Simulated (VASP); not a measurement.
# Si2Br (Fm-3m) in VASP: relaxation of cell and atoms with PBE

Aim: the relaxation of cell and atoms of Si2Br with PBE.

Program: VASP 6.6.1. These are calculated values, not measurements. Logs are shortened: lines on timing, memory, paths and dates and some standing lists are left out, and cuts for length are marked.

## (1) The cell of the first run

The structure is cubic, space group Fm-3m (No. 225). The conventional cell has a = 6.362 Å, b = 6.362 Å, c = 6.362 Å, α = 90.00°, β = 90.00°, γ = 90.00°. Si (site symmetry -43m) has 4 Br at 2.75 Å and 6 Si at 3.18 Å within 3.6 Å. Within 3.6 Å of Br (site symmetry m-3m) lie 8 Si at 2.75 Å.

The cell was generated, and may not be a known phase.

## (2) Relaxation of cell and atoms, PBE

INCAR reads:

```
SYSTEM = Si2Br
PREC = Accurate
ENCUT = 500
EDIFF = 1E-7
ISMEAR = 0
SIGMA = 0.1
LREAL = .FALSE.
LASPH = .TRUE.
NELM = 120
ALGO = Normal
ISIF = 3
LWAVE = .FALSE.
LCHARG = .FALSE.
GGA = PE
IBRION = 2
NSW = 90
EDIFFG = -0.04
GGA_COMPAT = .FALSE.
NELMIN = 4
```

KPOINTS reads:

```
regular mesh
0
G
  6 6 6
  0 0 0
```

POSCAR reads:

```
Si2Br
1.0
    0.0000000000      3.1811192300      3.1811192300
    3.1811192300      0.0000000000      3.1811192300
    3.1811192300      3.1811192300      0.0000000000
Si Br
2 1
Direct
    0.2500000000      0.2500000000      0.2500000000
    0.7500000000      0.7500000000      0.7500000000
    0.0000000000      0.0000000000      0.0000000000
```

Potentials or basis: VASP PAW PBE potentials, release 64 (Si, Br).

Run with:

```sh
$ cat potpaw_PBE.64/Si/POTCAR potpaw_PBE.64/Br/POTCAR > POTCAR
$ mpirun -np 1 vasp_std > vasp.out
```

OUTCAR:

```text
SYSTEM = Si2Br
   PREC = Accurate
   ENCUT = 500
   EDIFF = 1E-7
   ISMEAR = 0
   LREAL = .FALSE.
   LASPH = .TRUE.
   NELM = 120
   ISIF = 3
   GGA = PE
   IBRION = 2
   NSW = 90
   EDIFFG = -0.04
   NELMIN = 4

 ion  position               nearest neighbor table
   1  0.250  0.250  0.250-   3 2.75   3 2.75   3 2.75   3 2.75
   2  0.750  0.750  0.750-   3 2.75   3 2.75   3 2.75   3 2.75
   3  0.000  0.000  0.000-   2 2.75   2 2.75   2 2.75   1 2.75   2 2.75   1 2.75   1 2.75   1 2.75

  LATTYP: Found a face centered cubic cell.
 ALAT       =     6.3622384600

  Lattice vectors:

 A1 = (   0.0000000000,   3.1811192300,   3.1811192300)
 A2 = (   3.1811192300,   0.0000000000,   3.1811192300)
 A3 = (   3.1811192300,   3.1811192300,   0.0000000000)

Analysis of symmetry for initial positions (statically):
=====================================================================
 Subroutine PRICEL returns:
 Original cell was already a primitive cell.

 Routine SETGRP: Setting up the symmetry group for a
 face centered cubic supercell.

 Subroutine GETGRP returns: Found 48 space group operations
 (whereof 48 operations were pure point group operations)
 out of a pool of 48 trial point group operations.

The static configuration has the point symmetry O_h .

Analysis of symmetry for dynamics (positions and initial velocities):
=====================================================================
 Subroutine PRICEL returns:
 Original cell was already a primitive cell.

 Routine SETGRP: Setting up the symmetry group for a
 face centered cubic supercell.

 Subroutine GETGRP returns: Found 48 space group operations
 (whereof 48 operations were pure point group operations)
 out of a pool of 48 trial point group operations.

The dynamic configuration has the point symmetry O_h .

 Subroutine INISYM returns: Found 48 space group operations
 (whereof 48 operations are pure point group operations),
 and found     1 'primitive' translations

----------------------------------------------------------------------------------------

                                     Primitive cell

  volume of cell :      64.3828

  direct lattice vectors                    reciprocal lattice vectors
     0.000000000  3.181119230  3.181119230    -0.157177384  0.157177384  0.157177384
     3.181119230  0.000000000  3.181119230     0.157177384 -0.157177384  0.157177384
     3.181119230  3.181119230  0.000000000     0.157177384  0.157177384 -0.157177384

  length of vectors
     4.498781959  4.498781959  4.498781959     0.272239216  0.272239216  0.272239216

  position of ions in fractional coordinates (direct lattice)
     0.250000000  0.250000000  0.250000000
     0.750000000  0.750000000  0.750000000
[... 64 lines left out ...]
   ISPIN  =      1    spin polarized calculation?
   LNONCOLLINEAR =      F non collinear calculations
   LSORBIT =      F    spin-orbit coupling
   LASPH  =      T    aspherical Exc in radial PAW
   ENCUT  =  500.0 eV  36.75 Ry    6.06 a.u.   8.20  8.20  8.20*2*pi/ulx,y,z
   NELM   =    120;   NELMIN=  4; NELMDL= -5     # of ELM steps
   EDIFF  = 0.1E-06   stopping-criterion for ELM
   LREAL  =      F    real-space projection
   EDIFFG = -.4E-01   stopping-criterion for IOM
   NSW    =     90    number of steps for IOM
   IBRION =      2    ionic relax: 0-MD 1-quasi-New 2-CG
   NFREE  =      1    steps in history (QN), initial steepest desc. (CG)
   ISIF   =      3    stress and relaxation
   ISYM   =      2    0-nonsym 1-usesym 2-fastsym
   POTIM  = 0.5000    time-step for ionic-motion
   TEBEG  =    0.0;   TEEND  =   0.0 temperature during run
   PSTRESS=    0.0 pullay stress
   NELECT =      15.0000    total number of electrons
   NUPDOWN=      -1.0000    fix difference up-down
   EMIN   =  10.00;   EMAX   =-10.00  energy-range for DOS
   EFERMI =   0.00;   METHOD = LEGACY
   ISMEAR =     0;   SIGMA  =   0.10  broadening in eV -4-tet -1-fermi 0-gaus
   EFERMI_NEDOS =   21; number of points for ismear=-14 and -15
   IALGO  =     38    algorithm
   IMIX   =      4    mixing-type and parameters
     AMIX     =   0.40;   BMIX     =  1.00
     AMIX_MAG =   1.60;   BMIX_MAG =  1.00
  volume/ion in A,a.u.               =      21.46       144.83
  Fermi-wavevector in a.u.,A,eV,Ry     =   1.007354  1.903622 13.806667  1.014761
  Thomas-Fermi vector in A             =   2.140153
   LORBIT       =      0    0 simple, 1 ext, 2 COOP (PROOUT), +10 PAW based schemes
   GGA     = PE    functional components
   LHFCALC =     F    Hartree Fock is set to
   AEXX    =    0.0000 exact exchange contribution
   IVDW    =     0    specifies the selected vdW correction
   LEPSILON=     F    determine dielectric tensor
   LRPA    =     F    only Hartree local field effects (RPA)
 conjugate gradient relaxation of ions
 non-spin polarized calculation
 Gauss-broadening in eV      SIGMA  =   0.10
  energy-cutoff  :      500.00
  volume of cell :       64.38
 maximum number of plane-waves:      1660
 NGX is ok and might be reduce to    36
   NGX = 17   NGY = 17   NGZ = 17

--------------------------------------- Ionic step        1  -------------------------------------------

 number of electron      15.0000000 magnetization

 Free energy of the ion-electron system (eV)
  ---------------------------------------------------
  ext. energy  EPLUGINS =         0.00000000
  ---------------------------------------------------
  free energy    TOTEN  =        -8.39845959 eV

  energy without entropy =       -8.37829227  energy(sigma->0) =       -8.38837593

 E-fermi :   5.6409     XC(G=0):  -9.7064

 val. band max:        5.6384348491   @ k =  -0.3333   0.3333   0.1667
 cond. band min:       5.7503514737   @ k =   0.1667   0.0000   0.0000
 fundamental gap:      0.1119166245
 Fermi energy:         5.6409181273

 k-point     1 :       0.0000    0.0000    0.0000
  band No.  band energies     occupation
      1     -11.8298      2.00000
      2      -1.6627      2.00000
      3       0.4105      2.00000
      4       0.4105      2.00000
      5       0.4105      2.00000
      6       2.1345      2.00000
      7       4.2283      2.00000
      8       4.2283      2.00000
      9       4.2283      2.00000
     10       9.1444      0.00000
     11       9.1444      0.00000
[... 281 lines left out ...]
--------------------------------------- Ionic step        3  -------------------------------------------

 number of electron      14.9999998 magnetization

 Free energy of the ion-electron system (eV)
  ---------------------------------------------------
  ext. energy  EPLUGINS =         0.00000000
  ---------------------------------------------------
  free energy    TOTEN  =        -8.51543679 eV

  energy without entropy =       -8.49425540  energy(sigma->0) =       -8.50484609

 E-fermi :   4.6084     XC(G=0):  -9.2273

 val. band max:        4.5800074202   @ k =  -0.3333   0.3333   0.1667
 cond. band min:       4.6498980689   @ k =   0.5000   0.1667   0.0000
 fundamental gap:      0.0698906487
 Fermi energy:         4.6083831412

 k-point     1 :       0.0000    0.0000    0.0000
  band No.  band energies     occupation
      1     -12.3218      2.00000
      2      -2.8150      2.00000
      3      -0.2474      2.00000
      4      -0.2474      2.00000
      5      -0.2474      2.00000
      6       0.5229      2.00000
      7       3.3680      2.00000
      8       3.3680      2.00000
      9       3.3680      2.00000
     10       7.7733      0.00000
     11       7.7733      0.00000
[... 238 lines left out ...]
  FREE ENERGIE OF THE ION-ELECTRON SYSTEM (eV)
  ---------------------------------------------------
  free  energy   TOTEN  =        -8.5154367885 eV

  energy  without entropy=       -8.4942553954  energy(sigma->0) =       -8.50484609

 reached required accuracy - stopping structural energy minimisation
```

OSZICAR:

```text
N       E                     dE             d eps       ncg     rms          rms(c)
DAV:   1     0.430173472590E+02    0.43017E+02   -0.56611E+03   352   0.106E+03
DAV:   2    -0.488331336203E+01   -0.47901E+02   -0.43784E+02   469   0.148E+02
DAV:   3    -0.835317107976E+01   -0.34699E+01   -0.33372E+01   423   0.384E+01
[... 28 lines left out ...]
DAV:   5    -0.851543984060E+01    0.70128E-04   -0.22673E-04   394   0.103E-01    0.741E-02
DAV:   6    -0.851543658811E+01    0.32525E-05   -0.84183E-06   373   0.256E-02    0.891E-03
DAV:   7    -0.851543662563E+01   -0.37518E-07   -0.28277E-06   404   0.105E-02    0.371E-03
DAV:   8    -0.851543682975E+01   -0.20413E-06   -0.13414E-07   191   0.301E-03    0.191E-03
DAV:   9    -0.851543678847E+01    0.41280E-07   -0.21793E-08   185   0.129E-03
   3 F= -.85154368E+01 E0= -.85048461E+01  d E =-.116977E+00
```

Run time: 35 s. Hardware: 1 thread of Intel Xeon 8481C, shared host; peak memory 0.21 GiB.

Results:

```yaml
Free_energy: -8.5154 eV
Relaxed_volume: 24.13 Å³/atom
Relaxed_cell: a = 4.678 Å, b = 4.678 Å, c = 4.678 Å, α = 60.00°, β = 60.00°, γ = 60.00°
Space_group_after_relaxing_to_0.1_Å: Fm-3m (No. 225)
Energy_gained_by_relaxing: 39.0 meV/atom
Ionic_steps: 3
Pressure_after_relaxing: -0.1 GPa
Band_gap_on_the_k_mesh: zero (an odd number of electrons rules out a gap without spin polarisation)
```

Step by step:
```
step  energy change (eV)  largest force (eV/Å)  pressure (GPa)  volume (Å³)
   1              0.0000                0.0000            5.22        64.38
   2             -0.1149                0.0000            0.60        71.13
   3             -0.1170                0.0000           -0.05        72.40
```

Final structure:
```
Si Br
1.0
     0.00000    3.30798    3.30798
     3.30798    0.00000    3.30798
     3.30798    3.30798    0.00000
Si Br
2 1
Direct
  0.25000 0.25000 0.25000
  0.75000 0.75000 0.75000
  0.00000 0.00000 0.00000
```

Caveat: an odd number of electrons without spin polarisation forces a metal; a magnetic or distorted state may lie lower.

The gap in the log of VASP goes by the Fermi energy; the results here count the filled bands.